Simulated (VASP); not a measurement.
# La3NO2 (P4/mmm) in VASP: single point with PBE

Aim: the single point of La3NO2 with PBE.

Everything below comes from runs of VASP 6.6.1. Logs are shortened: lines on timing, memory, paths and dates and some standing lists are left out, and cuts for length are marked.

## 1. The cell of the first run

Symmetry: P4/mmm, No. 123, tetragonal system. The conventional cell has a = 3.153 Å, b = 3.153 Å, c = 9.505 Å, α = 90.00°, β = 90.00°, γ = 90.00°. La (site symmetry 4mm) has 4 N at 2.70 Å and 4 O at 2.82 Å and 6 La at 3.03 to 3.24 Å within 3.6 Å. La (site symmetry 4/mmm) has 8 O at 2.69 Å and 6 La at 3.15 to 3.24 Å within 3.5 Å. N (site symmetry 4/mmm) has 8 La at 2.70 Å and 4 N at 3.15 Å and 2 O at 3.24 Å within 3.6 Å. Within 3.5 Å of O (site symmetry 4mm) lie 8 La at 2.69 to 2.82 Å and 5 O at 3.02 to 3.15 Å and 1 N at 3.24 Å.

The cell was generated, and may not be a known phase.

## 2. Single point, PBE

File INCAR:

```
SYSTEM = La3NO2
PREC = Accurate
ENCUT = 600
EDIFF = 1E-6
ISMEAR = 0
SIGMA = 0.2
LREAL = .False.
LASPH = .True.
NELM = 200
ALGO = Normal
ISIF = 2
LWAVE = .False.
LCHARG = .False.
GGA = PE
NBANDS = 34
GGA_COMPAT = .False.
LMAXMIX = 6
```

File KPOINTS:

```
regular mesh
0
Gamma
  5 5 2
  0 0 0
```

File POSCAR:

```
La3NO2
1.0
    3.1532460911      0.0000000000      0.0000000000
    0.0000000000      3.1532460911      0.0000000000
    0.0000000000      0.0000000000      9.5054807615
La N O
3 1 2
Direct
    0.5000000000      0.5000000000      0.1595847024
    0.5000000000      0.5000000000      0.5000000000
    0.5000000000      0.5000000000      0.8404152976
    0.0000000000      0.0000000000      0.0000000000
    0.0000000000      0.0000000000      0.3413227893
    0.0000000000      0.0000000000      0.6586772107
```

Potentials or basis: VASP PAW PBE potentials, release 64 (La, N, O).

Started as:

```console
cat potpaw_PBE.64/La/POTCAR potpaw_PBE.64/N/POTCAR potpaw_PBE.64/O/POTCAR > POTCAR
mpirun -np 1 vasp_std > vasp.out
```

OUTCAR:

```text
SYSTEM = La3NO2
   PREC = Accurate
   ENCUT = 600
   EDIFF = 1E-6
   ISMEAR = 0
   LREAL = .False.
   LASPH = .True.
   NELM = 200
   ISIF = 2
   GGA = PE

 ion  position               nearest neighbor table
   1  0.500  0.500  0.160-   4 2.70   4 2.70   4 2.70   4 2.70   5 2.82   5 2.82   5 2.82   5 2.82
                             3 3.03   2 3.24
   2  0.500  0.500  0.500-   5 2.69   6 2.69   5 2.69   6 2.69   5 2.69   6 2.69   5 2.69   6 2.69
                             1 3.24   3 3.24
   3  0.500  0.500  0.840-   4 2.70   4 2.70   4 2.70   4 2.70   6 2.82   6 2.82   6 2.82   6 2.82
                             1 3.03   2 3.24
   4  0.000  0.000  0.000-   1 2.70   3 2.70   1 2.70   3 2.70   1 2.70   3 2.70   1 2.70   3 2.70

   5  0.000  0.000  0.341-   2 2.69   2 2.69   2 2.69   2 2.69   1 2.82   1 2.82   1 2.82   1 2.82

   6  0.000  0.000  0.659-   2 2.69   2 2.69   2 2.69   2 2.69   3 2.82   3 2.82   3 2.82   3 2.82

  LATTYP: Found a simple tetragonal cell.
 ALAT       =     3.1532460911
 C/A-ratio  =     3.0145064758

  Lattice vectors:

 A1 = (   3.1532460911,   0.0000000000,   0.0000000000)
 A2 = (   0.0000000000,   3.1532460911,   0.0000000000)
 A3 = (   0.0000000000,   0.0000000000,   9.5054807615)

Analysis of symmetry for initial positions (statically):
=====================================================================
 Subroutine PRICEL returns:
 Original cell was already a primitive cell.

 Routine SETGRP: Setting up the symmetry group for a
 simple tetragonal supercell.

 Subroutine GETGRP returns: Found 16 space group operations
 (whereof 16 operations were pure point group operations)
 out of a pool of 16 trial point group operations.

The static configuration has the point symmetry D_4h.

Analysis of symmetry for dynamics (positions and initial velocities):
=====================================================================
 Subroutine PRICEL returns:
 Original cell was already a primitive cell.

 Routine SETGRP: Setting up the symmetry group for a
 simple tetragonal supercell.

 Subroutine GETGRP returns: Found 16 space group operations
 (whereof 16 operations were pure point group operations)
 out of a pool of 16 trial point group operations.

The dynamic configuration has the point symmetry D_4h.

 Subroutine INISYM returns: Found 16 space group operations
 (whereof 16 operations are pure point group operations),
 and found     1 'primitive' translations
[... 90 lines left out ...]
   EDIFF  = 0.1E-05   stopping-criterion for ELM
   LREAL  =      F    real-space projection
   EDIFFG = 0.1E-04   stopping-criterion for IOM
   NSW    =      0    number of steps for IOM
   IBRION =     -1    ionic relax: 0-MD 1-quasi-New 2-CG
   NFREE  =      0    steps in history (QN), initial steepest desc. (CG)
   ISIF   =      2    stress and relaxation
   ISYM   =      2    0-nonsym 1-usesym 2-fastsym
   POTIM  = 0.5000    time-step for ionic-motion
   TEBEG  =    0.0;   TEEND  =   0.0 temperature during run
   PSTRESS=    0.0 pullay stress
   NELECT =      50.0000    total number of electrons
   NUPDOWN=      -1.0000    fix difference up-down
   EMIN   =  10.00;   EMAX   =-10.00  energy-range for DOS
   EFERMI =   0.00;   METHOD = LEGACY
   ISMEAR =     0;   SIGMA  =   0.20  broadening in eV -4-tet -1-fermi 0-gaus
   EFERMI_NEDOS =   21; number of points for ismear=-14 and -15
   IALGO  =     38    algorithm
   IMIX   =      4    mixing-type and parameters
     AMIX     =   0.40;   BMIX     =  1.00
     AMIX_MAG =   1.60;   BMIX_MAG =  1.00
  volume/ion in A,a.u.               =      15.75       106.30
  Fermi-wavevector in a.u.,A,eV,Ry     =   1.324041  2.502075 23.852177  1.753086
  Thomas-Fermi vector in A             =   2.453605
   LORBIT       =      0    0 simple, 1 ext, 2 COOP (PROOUT), +10 PAW based schemes
   GGA     = PE    functional components
   LHFCALC =     F    Hartree Fock is set to
   AEXX    =    0.0000 exact exchange contribution
   IVDW    =     0    specifies the selected vdW correction
   LEPSILON=     F    determine dielectric tensor
   LRPA    =     F    only Hartree local field effects (RPA)
 non-spin polarized calculation
 Gauss-broadening in eV      SIGMA  =   0.20
  energy-cutoff  :      600.00
  volume of cell :       94.51
 maximum number of plane-waves:      3166
 NGX is ok and might be reduce to    28

 number of electron      49.9999994 magnetization

 Free energy of the ion-electron system (eV)
  ---------------------------------------------------
  ext. energy  EPLUGINS =         0.00000000
  ---------------------------------------------------
  free energy    TOTEN  =       -44.07585663 eV

  energy without entropy =      -44.01796886  energy(sigma->0) =      -44.04691274

 E-fermi :  11.5354     XC(G=0): -11.5314

 val. band max:       11.5288852392   @ k =   0.2000   0.0000   0.0000
 cond. band min:      11.5648627341   @ k =   0.4000   0.2000   0.0000
 fundamental gap:      0.0359774949
 Fermi energy:        11.5353738667

 k-point     1 :       0.0000    0.0000    0.0000
  band No.  band energies     occupation
      1     -22.0555      2.00000
      2     -21.7908      2.00000
      3     -21.5838      2.00000
      4      -8.5713      2.00000
      5      -7.9688      2.00000
      6      -6.2306      2.00000
[... 433 lines left out ...]
     33      13.5010      0.00000
     34      13.5219      0.00000

------------------------ aborting loop because EDIFF is reached ----------------------------------------

  FORCE on cell =-STRESS in cart. coord.  units (eV):
  Direction    XX          YY          ZZ          XY          YZ          ZX
  --------------------------------------------------------------------------------------
  -------------------------------------------------------------------------------------
  Total       -0.3058658     -0.3058658     -0.2601597      0.0000000      0.0000000     -0.0000000
  in kB       -5.1850354     -5.1850354     -4.4102257      0.0000000      0.0000000     -0.0000000
  external PRESSURE =      -4.9267655 kB  Pullay stress =       0.0000000 kB

 VOLUME and BASIS-vectors are now :
 -----------------------------------------------------------------------------
  energy-cutoff  :      600.00
  volume of cell :       94.51
      direct lattice vectors                 reciprocal lattice vectors
     3.153246091  0.000000000  0.000000000     0.317133510  0.000000000  0.000000000
     0.000000000  3.153246091  0.000000000     0.000000000  0.317133510  0.000000000
     0.000000000  0.000000000  9.505480761     0.000000000  0.000000000  0.105202464

 POSITION                                       TOTAL-FORCE (eV/Angst)
 -----------------------------------------------------------------------------------
      1.57662      1.57662      1.51693        -0.000000     -0.000000     -0.075236
      1.57662      1.57662      4.75274        -0.000000      0.000000      0.000000
      1.57662      1.57662      7.98855        -0.000000     -0.000000      0.075236
      0.00000      0.00000      0.00000        -0.000000      0.000000      0.000000
      0.00000      0.00000      3.24444        -0.000000      0.000000      0.014010
      0.00000      0.00000      6.26104         0.000000      0.000000     -0.014010
 -----------------------------------------------------------------------------------
    total drift:                               -0.000000      0.000000      0.000000

  FREE ENERGIE OF THE ION-ELECTRON SYSTEM (eV)
  ---------------------------------------------------
  free  energy   TOTEN  =       -44.0758566325 eV

  energy  without entropy=      -44.0179688560  energy(sigma->0) =      -44.04691274
```

Wall time 52 s (1 thread of Intel Xeon 8481C, shared host); peak memory 0.27 GiB.

What came out:

```yaml
Free_energy: -44.0759 eV
Pressure: -0.5 GPa
Largest_force: 0.075 eV/Å
Band_gap_on_the_k_mesh: zero (bands 25 and 26 overlap by 3.06 eV)
```

Forces on the atoms (eV/Å):
```
La   0.000  0.000 -0.075
La   0.000  0.000  0.000
La   0.000  0.000  0.075
N    0.000  0.000  0.000
O    0.000  0.000  0.014
O    0.000  0.000 -0.014
```

Stress tensor (GPa, compression positive):
```
-0.52  0.00  0.00
 0.00 -0.52  0.00
 0.00  0.00 -0.44
```

Levels at points of the mesh, in eV from the Fermi level:
| k point | band 22 | band 23 | band 24 | band 25 | band 26 | band 27 | band 28 | band 29 |
| --- | --- | --- | --- | --- | --- | --- | --- | --- |
| (0.00, 0.00, 0.00) | -2.58 | -1.94 | -1.88 | -1.76 | -1.76 | -1.33 | -1.09 | 1.11 |
| (0.00, 0.00, 0.50) | -3.16 | -1.77 | -1.77 | -1.76 | -1.71 | -0.84 | -0.80 | -0.36 |

Caveat: the k points lie up to 0.40 Å⁻¹ apart, too coarse for converged energies and pressures of a metal; spin-orbit coupling is left out, which moves the levels of the heavy elements.

The gap in the log of VASP goes by the Fermi energy; the results here count the filled bands.